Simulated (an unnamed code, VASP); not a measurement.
**Zr in VASP and in the unnamed code**

```
Zr
1.0
     3.23174    0.00000    0.00000
    -1.61587    2.79877    0.00000
     0.00000    0.00000    5.17199
Zr
2
Direct
  0.33333 0.66667 0.25000
  0.66667 0.33333 0.75000
```

Alike in both runs: functional PBE; k mesh 15 × 15 × 8; occupations gaussian, width 0.1 eV; no spin polarisation.

The unnamed code relaxed the structure, and its values are those at the end. VASP's run is a single point on that final structure, the one shown.

|  | VASP | unnamed code |
| --- | --- | --- |
| version | VASP 6.6.1 | unnamed code |
| potentials or method | VASP PAW PBE potentials, release 64 (Zr_sv) | scalar-relativistic, plane waves, PAW |
| plane-wave cutoff (eV) | 500 | 420 |
| valence electrons in the cell | 24 | 24 |

|  | VASP | unnamed code | unnamed code less VASP |
| --- | --- | --- | --- |
| gap on the k mesh at the Fermi level (eV) | none | none | - |
| pressure (GPa) | 0.0 | 0.0 | -0.03 |

A gap of «none» marks a metal or a gap that the smearing closes. With one functional, cell and mesh, what is left measures potentials, basis and numerics.

Cost of the runs:

- unnamed code: 20 s of wall time on 2 threads of an AMD EPYC 7R43 (Zen 3), started by `dft run input.yaml --threads 2 --pin off --max-ram 5120MiB --backend cpu --events-out ev --progress --plain --runs-dir out`.

Each time is that of a single run on a shared host, so it is rough. The unnamed code's time covers its whole relaxation, of 6 steps. The unnamed code was a development build.
